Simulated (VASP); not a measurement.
## Te2Pt: single point with PBE+D3(BJ)

System: Te2Pt, a slab with vacuum.

```
CELL_PARAMETERS angstrom
3.97300 0.00000 0.00000
-1.98650 3.44072 0.00000
0.00000 0.00000 32.00000
ATOMIC_POSITIONS crystal
Pt 0.00000 0.00000 0.50000
Te 0.33333 0.66667 0.54630
Te 0.66667 0.33333 0.45370
```

| Quantity | Value |
| --- | --- |
| Program | VASP 6.6.1 |
| Task | single point |
| Functional | PBE |
| Dispersion | D3(BJ) |
| Potentials or basis | VASP PAW PBE potentials, release 64 (Pt, Te) |
| Cutoff | 400 eV |
| k mesh | 9 × 9 × 1 |
| Occupations | gaussian, width 0.02 eV |
| Spin | no spin polarisation |
| Dipole correction | yes |
| Further INCAR settings | ALGO = Normal; EDIFF = 1e-06; NBANDS = 18; NELMDL = -8 |

* Largest force: 0.758 eV/Å
* Band gap on the k mesh: 0.45 eV (least direct gap 1.06 eV)
* Dispersion energy per atom: -0.341 eV

Forces on the atoms (eV/Å):
```
Pt   0.000  0.000  0.000
Te   0.000  0.000 -0.758
Te   0.000  0.000  0.758
```

Levels at points of the mesh, in eV from the valence-band top:
```
           k point  band 9  band 10  band 11  band 12  band 13  band 14
(0.00, 0.00, 0.00)   -1.02     0.00     0.00     2.14     2.14     3.57
```

Wall time 2.2 min on 1 thread of Intel Xeon 8481C (shared host), peak memory 0.45 GiB.

Caveat: spin-orbit coupling is left out, which moves the levels of the heavy elements.
